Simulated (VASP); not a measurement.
Set up this calculation in VASP 6.6.1, as the native input.

```yaml
Task: single point
Functional: PBE
Potentials_or_basis: VASP PAW PBE potentials, release 64 (Ta_pv, N)
Cutoff: 520 eV
k_mesh: 10 × 10 × 1
Occupations: gaussian, width 0.1 eV
Spin: no spin polarisation
Dipole_correction: yes
Further_INCAR_settings: ALGO = Normal; EDIFF = 1e-06; NBANDS = 27
```

The structure of Ta3N lies in POSCAR:

```
Ta3N
1.0
    2.8743098524      0.0000000000      0.0000000000
   -0.9581032841      2.7099253172      0.0000000000
    0.0000000000      0.0000000000     20.0266897040
Ta N
3 1
Direct
    0.5000000000      0.5000000000      0.1997334587
    0.0000000000      0.0000000000      0.3127671377
    0.5000000000      0.5000000000      0.4257663064
    1.0000000000      1.0000000000      0.4761070514
```

One way to write it, as run:

INCAR

```
PREC = Accurate
ENCUT = 520
EDIFF = 1E-6
ISMEAR = 0
SIGMA = 0.1
LREAL = F
LASPH = T
NELM = 80
ALGO = Normal
ISIF = 2
LWAVE = F
LCHARG = F
LDIPOL = T
IDIPOL = 3
DIPOL = 0.5 0.5 0.354
GGA = PE
NBANDS = 27
```

KPOINTS

```
Automatic mesh
0
Gamma
  10 10 1
```

Potentials or basis: VASP PAW PBE potentials, release 64 (Ta_pv, N).

Command:

```console
$ cat potpaw_PBE.64/Ta_pv/POTCAR potpaw_PBE.64/N/POTCAR > POTCAR
$ mpirun -np 1 vasp_std > vasp.out
```

It gave:

```json
{
  "Largest force": "1.887 eV/Å",
  "Band gap on the k mesh": "zero (bands 19 and 20 overlap by 1.82 eV)"
}
```

Caveat: spin-orbit coupling is left out, which moves the levels of the heavy elements.

Run time: 4.8 min on 1 thread of Intel(R) Xeon(R) 6975P-C (Granite Rapids) (shared host), peak memory 0.34 GiB.
